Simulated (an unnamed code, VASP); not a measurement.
# Two plane-wave programs on SnO

```
CELL_PARAMETERS angstrom
3.81370 0.00000 0.00000
0.00000 3.81370 0.00000
0.00000 0.00000 4.88691
ATOMIC_POSITIONS crystal
Sn 0.50000 0.00000 0.76463
Sn 0.00000 0.50000 0.23537
O 0.00000 0.00000 0.00000
O 0.50000 0.50000 0.00000
```

Alike in both runs: task relaxation of cell and atoms; functional RPBE; k mesh 7 × 7 × 6; occupations fermi-dirac, width 0.05 eV; no spin polarisation.

```csv
,VASP,unnamed code
version,VASP 6.6.1,unnamed code
potentials or method,"VASP PAW PBE potentials, release 64 (Sn_d, O)",unnamed-code PAW
plane-wave cutoff (eV),600,420
valence electrons in the cell,40,40
```

The unnamed code gave:

| Quantity | Value |
| --- | --- |
| gap on the k mesh at the Fermi level, each at its own relaxed structure (eV) | 1.58 |
| relaxed volume (Å³/atom) | 21.66 |
| relaxed length of the cell vector where the two differ most in proportion (Å) | 5.659 |

Estimate VASP's values.

gap on the k mesh at the Fermi level, each at its own relaxed structure (eV): 1.34; relaxed volume (Å³/atom): 20.99; relaxed length of the cell vector where the two differ most in proportion (Å): 5.481.

VASP's potentials were made for PBE, not for RPBE.

Noted on VASP's run: the volume moved by over 15 %. Noted on the unnamed code's run: the volume moved by over 15 %; odd divisions of the mesh miss points on the zone boundary, where band edges often lie, so the gap on the mesh can be too wide; the plane-wave basis is chosen anew once the cell has moved, so the energies of steps on either side of that aren't comparable.

Run times:

|  | VASP | unnamed code |
| --- | --- | --- |
| wall time | not given | 46 s |
| run on | 1 core | 2 threads |
| processor | AMD EPYC 9R45 (Zen 5) | Arm Neoverse V1 |
| launch command | `mpirun -np 1 vasp_std > vasp.out` | `dft run input.yaml --threads 2 --pin off --max-ram 5632MiB --backend cpu --events-out ev --progress --plain --runs-dir out` |

Each time is that of a single run on a shared host, so it is rough. The unnamed code's time covers its whole relaxation, of 20 steps. The unnamed code was a development build.
